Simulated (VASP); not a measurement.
# HfSi2N4 (P1) in VASP: relaxation of cell and atoms with PBEsol

Aim: the relaxation of cell and atoms of HfSi2N4 with PBEsol.

Everything below comes from runs of VASP 6.6.1. Logs are shortened: lines on timing, memory, paths and dates and some standing lists are left out, and cuts for length are marked.

## (1) The cell of the first run

The typed cell holds 7 atoms: a = 2.892 Å, b = 4.732 Å, c = 5.183 Å, α = 107.18°, β = 90.50°, γ = 89.90°.

## (2) Relaxation of cell and atoms, PBEsol

The input, INCAR:

```
SYSTEM = HfSi2N4
ALGO = Normal ; EDIFF = 1E-7
EDIFFG = -0.01 ; ENCUT = 600
GGA = PS ; GGA_COMPAT = .FALSE.
IBRION = 2 ; ISIF = 3
ISMEAR = -1 ; LASPH = .TRUE.
LCHARG = .FALSE. ; LREAL = .FALSE.
LWAVE = .FALSE. ; NELM = 120
NELMIN = 4 ; NSW = 100
PREC = Accurate ; SIGMA = 0.05
```

The input, KPOINTS:

```
k-points
0
G
  6 4 4
  0 0 0
```

The input, POSCAR:

```
HfSi2N4
1.0
    2.8904128791      0.0893267516      0.0428745888
   -0.1385529917      4.7294910735      0.0202229942
   -0.0706261917     -1.5545338233      4.9437486009
Hf Si N
1 2 4
Direct
    0.5197811971      0.0191403417      0.5167853602
   -0.0293322229      0.0067096414      0.0005657780
    0.5048633020      0.5046145537     -0.0147575317
    0.4866735560      0.7624390117      0.7972867663
    0.0269356111      0.2618923830      0.7854229393
    1.0068501445      0.7470740122      0.2117147450
    0.5100601314      0.2498854722      0.2045230311
```

Potentials or basis: VASP PAW PBE potentials, release 64 (Hf_pv, Si, N).

Launch:

```console
$ cat potpaw_PBE.64/Hf_pv/POTCAR potpaw_PBE.64/Si/POTCAR potpaw_PBE.64/N/POTCAR > POTCAR
$ mpirun -np 1 vasp_std > vasp.out
```

OUTCAR:

```text
SYSTEM = HfSi2N4
   EDIFF = 1E-7
   EDIFFG = -0.01
   ENCUT = 600
   GGA = PS
   IBRION = 2
   ISIF = 3
   ISMEAR = -1
   LASPH = .TRUE.
   LREAL = .FALSE.
   NELM = 120
   NELMIN = 4
   NSW = 100
   PREC = Accurate

 ion  position               nearest neighbor table
   1  0.520  0.019  0.517-   5 2.09   5 2.11   4 2.15   7 2.20   6 2.23   6 2.26   3 2.81   2 2.83
                             2 2.97   2 2.99   2 3.08   3 3.09
   2  0.971  0.007  0.001-   6 1.87   7 1.88   5 1.88   4 1.91   4 1.99   7 2.03   3 2.71   3 2.73
                             3 2.81   1 2.83   3 2.84   1 2.97   1 2.99   1 3.08
   3  0.505  0.505  0.985-   4 1.77   7 1.89   5 1.89   6 2.00   5 2.00   6 2.00   2 2.71   2 2.73
                             1 2.81   2 2.81   2 2.84   1 3.09
   4  0.487  0.762  0.797-   3 1.77   2 1.91   2 1.99   1 2.15
   5  0.027  0.262  0.785-   2 1.88   3 1.89   3 2.00   1 2.09   1 2.11
   6  0.007  0.747  0.212-   2 1.87   3 2.00   3 2.00   1 2.23   1 2.26
   7  0.510  0.250  0.205-   2 1.88   3 1.89   2 2.03   1 2.20

  LATTYP: Found a triclinic cell.
 ALAT       =     5.1828769709
 B/A-ratio  =     0.9129221810
 C/A-ratio  =     0.5580126025
 COS(alpha) =     0.0016706689
 COS(beta)  =     0.0087420879
 COS(gamma) =     0.2953292124

  Lattice vectors:

 A1 = (   0.0706261917,   1.5545338233,  -4.9437486009)
 A2 = (  -0.1385529917,   4.7294910735,   0.0202229942)
 A3 = (   2.8904128791,   0.0893267516,   0.0428745888)

Analysis of symmetry for initial positions (statically):
=====================================================================
 Subroutine PRICEL returns:
 Original cell was already a primitive cell.

 Routine SETGRP: Setting up the symmetry group for a
 triclinic supercell.

 Subroutine GETGRP returns: Found  1 space group operations
 (whereof  1 operations were pure point group operations)
 out of a pool of  2 trial point group operations.

The static configuration has the point symmetry C_1 .

Analysis of symmetry for dynamics (positions and initial velocities):
=====================================================================
 Subroutine PRICEL returns:
 Original cell was already a primitive cell.

 Routine SETGRP: Setting up the symmetry group for a
 triclinic supercell.

 Subroutine GETGRP returns: Found  1 space group operations
 (whereof  1 operations were pure point group operations)
 out of a pool of  2 trial point group operations.
[... 130 lines left out ...]
     AMIX     =   0.40;   BMIX     =  1.00
     AMIX_MAG =   1.60;   BMIX_MAG =  1.00
  volume/ion in A,a.u.               =       9.68        65.32
  Fermi-wavevector in a.u.,A,eV,Ry     =   1.350052  2.551228 24.798517  1.822640
  Thomas-Fermi vector in A             =   2.477588
   LORBIT       =      0    0 simple, 1 ext, 2 COOP (PROOUT), +10 PAW based schemes
   GGA     = PS    functional components
   LHFCALC =     F    Hartree Fock is set to
   AEXX    =    0.0000 exact exchange contribution
   IVDW    =     0    specifies the selected vdW correction
   LEPSILON=     F    determine dielectric tensor
   LRPA    =     F    only Hartree local field effects (RPA)
 conjugate gradient relaxation of ions
 non-spin polarized calculation
  energy-cutoff  :      600.00
  volume of cell :       67.76
 maximum number of plane-waves:      2284
   NGX = 11   NGY = 19   NGZ = 21

--------------------------------------- Ionic step        1  -------------------------------------------

 number of electron      38.0000003 magnetization

 Free energy of the ion-electron system (eV)
  ---------------------------------------------------
  ext. energy  EPLUGINS =         0.00000000
  ---------------------------------------------------
  free energy    TOTEN  =       -63.00020628 eV

  energy without entropy =      -62.99493999  energy(sigma->0) =      -62.99757314

------------------------ aborting loop because EDIFF is reached ----------------------------------------

  FORCE on cell =-STRESS in cart. coord.  units (eV):
  Direction    XX          YY          ZZ          XY          YZ          ZX
  --------------------------------------------------------------------------------------
  -------------------------------------------------------------------------------------
  Total        2.8133204     -1.0198773     -0.1418901     -0.4541417      1.0573145      0.0658690
  in kB       66.5231626    -24.1157966     -3.3551036    -10.7385366     25.0010293      1.5575242
  external PRESSURE =      13.0174208 kB  Pullay stress =       0.0000000 kB
[... 104 lines left out ...]
  FREE ENERGIE OF THE ION-ELECTRON SYSTEM (eV)
  ---------------------------------------------------
  free  energy   TOTEN  =       -63.3606774263 eV

  energy  without entropy=      -63.3554829109  energy(sigma->0) =      -63.35808017

[... ionic steps 4 to 23 ...]

--------------------------------------- Ionic step       24  -------------------------------------------

 number of electron      37.9999999 magnetization

------------------------ aborting loop because EDIFF is reached ----------------------------------------
[... 77 lines left out ...]
--------------------------------------- Ionic step       26  -------------------------------------------

 number of electron      37.9999999 magnetization

 Free energy of the ion-electron system (eV)
  ---------------------------------------------------
  ext. energy  EPLUGINS =         0.00000000
  ---------------------------------------------------
  free energy    TOTEN  =       -63.49759092 eV

  energy without entropy =      -63.49220242  energy(sigma->0) =      -63.49489667

 E-fermi :   7.7151     XC(G=0): -12.1378

 val. band max:        7.7053022976   @ k =   0.0000   0.5000   0.5000
 cond. band min:       7.7287005090   @ k =   0.0000   0.0000   0.0000
 fundamental gap:      0.0233982114
 Fermi energy:         7.7151031055

 k-point     1 :       0.0000    0.0000    0.0000
  band No.  band energies     occupation
      1     -23.1337      2.00000
      2     -22.8581      2.00000
      3     -22.5744      2.00000
      4     -11.1385      2.00000
      5      -7.2655      2.00000
      6      -6.4114      2.00000
[... 613 lines left out ...]
     22      13.6595      0.00000
     23      14.2578      0.00000

 [... further k-points ...]

------------------------ aborting loop because EDIFF is reached ----------------------------------------

  FORCE on cell =-STRESS in cart. coord.  units (eV):
  Direction    XX          YY          ZZ          XY          YZ          ZX
  --------------------------------------------------------------------------------------
  -------------------------------------------------------------------------------------
  Total       -0.0005255     -0.0143495      0.0019653     -0.0003875      0.0053100      0.0066247
  in kB       -0.0123354     -0.3368135      0.0461301     -0.0090958      0.1246373      0.1554971
  external PRESSURE =      -0.1010063 kB  Pullay stress =       0.0000000 kB
[... 22 lines left out ...]
  FREE ENERGIE OF THE ION-ELECTRON SYSTEM (eV)
  ---------------------------------------------------
  free  energy   TOTEN  =       -63.4975909212 eV

  energy  without entropy=      -63.4922024182  energy(sigma->0) =      -63.49489667

 reached required accuracy - stopping structural energy minimisation
```

It took 19 min on 1 thread of Oxide Virtual Turin-like, shared host; peak memory 0.24 GiB.

Results:

| Property | Result |
| --- | --- |
| Free energy | -63.4976 eV |
| Relaxed volume | 9.75 Å³/atom |
| Relaxed cell | a = 2.921 Å, b = 4.707 Å, c = 5.156 Å, α = 105.65°, β = 90.00°, γ = 90.00° |
| Space group after relaxing (to 0.1 Å) | P2/m (No. 10) |
| Energy gained by relaxing | 71.1 meV/atom |
| Ionic steps | 26 |
| Pressure after relaxing | 0.0 GPa |
| Largest force after relaxing | 0.006 eV/Å |
| Band gap on the k mesh | zero (bands 19 and 20 overlap by 0.17 eV) |

Forces on the atoms (eV/Å):
```
Hf  -0.001 -0.002  0.004
Si   0.004 -0.004  0.000
Si  -0.001  0.000 -0.004
N    0.000  0.000 -0.002
N    0.000 -0.001  0.000
N   -0.002  0.002  0.000
N    0.000  0.005  0.001
```

The path:
```
step  energy change (eV)  largest force (eV/Å)  pressure (GPa)  volume (Å³)
   1              0.0000                3.4784            1.30        67.76
   2              0.1543                5.1304            0.91        68.51
   3             -0.3605                1.6001           -0.44        68.10
   4             -0.4697                0.4146            1.21        67.96
   5             -0.4700                0.4398            1.33        67.95
   6             -0.4887                0.1727           -1.57        68.64
   7             -0.4888                0.1608           -1.37        68.59
   8             -0.4945                0.1335            0.77        68.09
   9             -0.4946                0.1270            0.48        68.15
  10             -0.4964                0.0739           -0.03        68.27
  11             -0.4964                0.0798           -0.05        68.28
  12             -0.4968                0.0510           -0.03        68.28
  13             -0.4968                0.0392           -0.04        68.28
  14             -0.4970                0.0269            0.05        68.26
  15             -0.4970                0.0280            0.07        68.25
  16             -0.4971                0.0234           -0.06        68.28
  17             -0.4971                0.0290           -0.09        68.29
  18             -0.4972                0.0196            0.00        68.26
  19             -0.4972                0.0212            0.06        68.25
  20             -0.4972                0.0140            0.00        68.26
  21             -0.4972                0.0172           -0.03        68.26
  22             -0.4973                0.0154            0.01        68.25
  23             -0.4973                0.0251            0.03        68.25
  24             -0.4974                0.0176            0.00        68.25
  25             -0.4974                0.0171            0.00        68.25
  26             -0.4974                0.0058           -0.01        68.26
```

Final structure:
```
Hf Si N
1.0
     2.91926    0.08760    0.05586
    -0.14269    4.70378    0.08263
    -0.05040   -1.47994    4.93863
Hf Si N
1 2 4
Direct
  0.50385 0.00749 0.50019
  0.00359 0.00736 0.00016
  0.50363 0.50743 0.00031
  0.50366 0.77828 0.80816
  0.00371 0.26715 0.78094
  0.00374 0.74758 0.21950
  0.50365 0.23644 0.19228
```

Levels at points of the mesh, in eV from the Fermi level:
```
           k point  band 16  band 17  band 18  band 19  band 20  band 21  band 22  band 23
(0.00, 0.00, 0.00)    -1.55    -0.97    -0.84     0.01     0.09     2.35     4.81     4.84
(0.50, 0.00, 0.00)    -3.61    -3.43    -2.58     0.11     3.15     3.28     4.66     7.23
(0.00, 0.50, 0.00)    -2.78    -1.69    -1.29    -0.30     1.07     3.32     4.70     5.56
(0.50, 0.50, 0.00)    -2.63    -1.71    -1.24    -0.91     2.72     3.04     5.18     5.83
(0.00, 0.00, 0.50)    -1.60    -1.38    -1.37    -0.67     1.18     4.01     4.54     4.67
(0.50, 0.00, 0.50)    -2.13    -1.72    -1.57    -1.56     1.19     3.76     6.79     6.88
(0.00, 0.50, 0.50)    -2.15    -1.76    -1.43    -0.97    -0.01     4.20     4.72     5.06
(0.50, 0.50, 0.50)    -2.76    -1.96    -1.10    -0.61     0.96     1.79     4.50     5.36
```

Caveat: the k points lie up to 0.36 Å⁻¹ apart in the final cell; the PAW data sets were made with another functional, which shifts forces and pressure a little; spin-orbit coupling is left out, which moves the levels of the heavy elements.

The gap in the log of VASP goes by the Fermi energy; the results here count the filled bands.